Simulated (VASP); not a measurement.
Wanted: the native input for a VASP 6.6.1 run.

| Item | Value |
| --- | --- |
| Task | single point |
| Functional | PBEsol |
| Potentials or basis | VASP PAW PBE potentials, release 64 (Cd, Te) |
| Cutoff | 500 eV |
| k mesh | 8 × 8 × 8 |
| Occupations | gaussian, width 0.05 eV |
| Spin | no spin polarisation |
| Dipole correction | no |
| Further INCAR settings | ALGO = Normal; EDIFF = 1e-06; NBANDS = 16 |

The structure of CdTe lies in POSCAR:

```
CdTe
1.0
    0.0000000000      3.1906193747      3.1906193747
    3.1906193747      0.0000000000      3.1906193747
    3.1906193747      3.1906193747      0.0000000000
Cd Te
1 1
Direct
   -0.0054240503      0.0054240503     -0.0054240503
    0.7547785203      0.7452214797      0.7547785203
```

This cell differs from its parent crystal: atoms displaced along a vibrational mode, the cell strained.

The input as run:

INCAR

```
SYSTEM = CdTe
  PREC = Accurate
  ENCUT = 500
  EDIFF = 1E-6
  ISMEAR = 0
  SIGMA = 0.05
  LREAL = .False.
  LASPH = .True.
  NELM = 120
  ALGO = Normal
  ISIF = 2
  LWAVE = .False.
  LCHARG = .False.
  GGA = PS
  NBANDS = 16
  GGA_COMPAT = .False.
```

KPOINTS

```
regular mesh
0
Gamma
  8 8 8
  0 0 0
```

Potentials or basis: VASP PAW PBE potentials, release 64 (Cd, Te).

Launch:

```console
$ cat potpaw_PBE.64/Cd/POTCAR potpaw_PBE.64/Te/POTCAR > POTCAR
$ mpirun -np 1 vasp_std > vasp.out
```

Results of the run:

The pressure is 2.6 GPa, the largest force is 0.346 eV/Å and the band gap on the k mesh is 0.76 eV.

Caveat: the cell differs from its parent crystal (atoms displaced along a vibrational mode, the cell strained); the PAW data sets were made with another functional, which shifts forces and pressure a little; spin-orbit coupling is left out, which moves the levels of the heavy elements.

It took 33 s on 1 thread of Intel(R) Xeon(R) 6975P-C (Granite Rapids), on a shared host, peak memory 0.26 GiB.
